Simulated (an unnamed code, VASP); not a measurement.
Two plane-wave programs on Ga2BAs3

The input INCAR:

```
PREC = Accurate ; ENCUT = 520
EDIFF = 1E-7 ; ISMEAR = 0
SIGMA = 0.1 ; LREAL = F
LASPH = T ; NELM = 60
ALGO = Normal ; ISIF = 2
LWAVE = F ; LCHARG = F
GGA = PE ; NBANDS = 56
```

KPOINTS

```
regular mesh
0
Gamma
  2 2 2
```

POSCAR

```
Ga2BAs3
1.0
    0.0000000000      0.0000000000     -6.2680683452
    0.0000000000      6.6255440634      0.0000000000
    5.7429823941     -3.3127720317      0.0000000000
Ga B As
4 2 6
Direct
    0.0034545889      0.8267845121      0.3214845359
    0.5034545889      0.1732154879      0.6785154641
    0.0034545889      0.5052999762      0.6785154641
    0.5034545889      0.4947000238      0.3214845359
    0.4979397497      0.8517972528      0.0000000000
    0.9979397497      0.1482027472      0.0000000000
    0.3958934214      0.5456102093      0.7042804962
    0.3958934214      0.8413297131      0.2957195038
    0.3426642297      0.1343617781      0.0000000000
    0.8958934214      0.1586702869      0.7042804962
    0.8958934214      0.4543897907      0.2957195038
    0.8426642297      0.8656382219      0.0000000000
```

Input for the unnamed code:

```yaml
crystal:
  lattice:
    - [0.0, 0.0, -6.2680683452]
    - [0.0, 6.6255440634, 0.0]
    - [5.7429823941, -3.3127720317, 0.0]
  atoms:
    - { symbol: Ga, position: [0.0034545889, 0.8267845121, 0.3214845359] }
    - { symbol: Ga, position: [0.5034545889, 0.1732154879, 0.6785154641] }
    - { symbol: Ga, position: [0.0034545889, 0.5052999762, 0.6785154641] }
    - { symbol: Ga, position: [0.5034545889, 0.4947000238, 0.3214845359] }
    - { symbol: B, position: [0.4979397497, 0.8517972528, 0.0] }
    - { symbol: B, position: [0.9979397497, 0.1482027472, 0.0] }
    - { symbol: As, position: [0.3958934214, 0.5456102093, 0.7042804962] }
    - { symbol: As, position: [0.3958934214, 0.8413297131, 0.2957195038] }
    - { symbol: As, position: [0.3426642297, 0.1343617781, 0.0] }
    - { symbol: As, position: [0.8958934214, 0.1586702869, 0.7042804962] }
    - { symbol: As, position: [0.8958934214, 0.4543897907, 0.2957195038] }
    - { symbol: As, position: [0.8426642297, 0.8656382219, 0.0] }
basis:
  ecutwfc: 420
kpoints:
  mp_grid: { grid: [2, 2, 2] }
hamiltonian:
  xc: pbe
scf:
  occupations: { method: gaussian, width: 0.1 }
  lower_state_search: "off"
output:
  forces: true
  stress: true
  eigenvalues: true
```

Alike in both runs: task single point; functional PBE; k mesh 2 × 2 × 2; occupations gaussian, width 0.1 eV; no spin polarisation.

|  | VASP | unnamed code |
| --- | --- | --- |
| version | VASP 6.6.1 | unnamed code |
| potentials or method | VASP PAW PBE potentials, release 64 (Ga_d, B, As) | scalar-relativistic, plane waves, PAW |
| plane-wave cutoff (eV) | 520 | 420 |
| valence electrons in the cell | 88 | 148 |

VASP gave:

```
gap on the k mesh at the Fermi level (eV)                     : 0.65
least direct gap on the mesh (eV)                             : 0.65
pressure (GPa)                                                : 0.0
traceless stress, the component that is largest in VASP (GPa) : 0.36
rms of the force components (eV/Å)                            : 0.094
```

Question: Estimate the unnamed code's values.

Answer: gap on the k mesh at the Fermi level (eV): 0.65; least direct gap on the mesh (eV): 0.65; pressure (GPa): -0.3; traceless stress, the component that is largest in VASP (GPa): 0.35; rms of the force components (eV/Å): 0.088.

Atom by atom the forces differ by 0.007 eV/Å (rms over components). VASP's potentials hold 88 valence electrons a cell and the unnamed code's 148, so a difference there can come from the potentials and not from the codes.

The k mesh is coarse, so the values compare programs but aren't converged.

Time and hardware:

- unnamed code: 7.9 s of wall time on 1 thread of an Intel Xeon Platinum 8259CL (Skylake/Cascade Lake), started by `dft run input.yaml --threads 1 --pin off --max-ram 2560MiB --backend cpu --events-out ev --progress --plain --runs-dir out`.

Each time is that of a single run on a shared host, so it is rough. A time includes anything else that the run computed. The unnamed code was a development build.
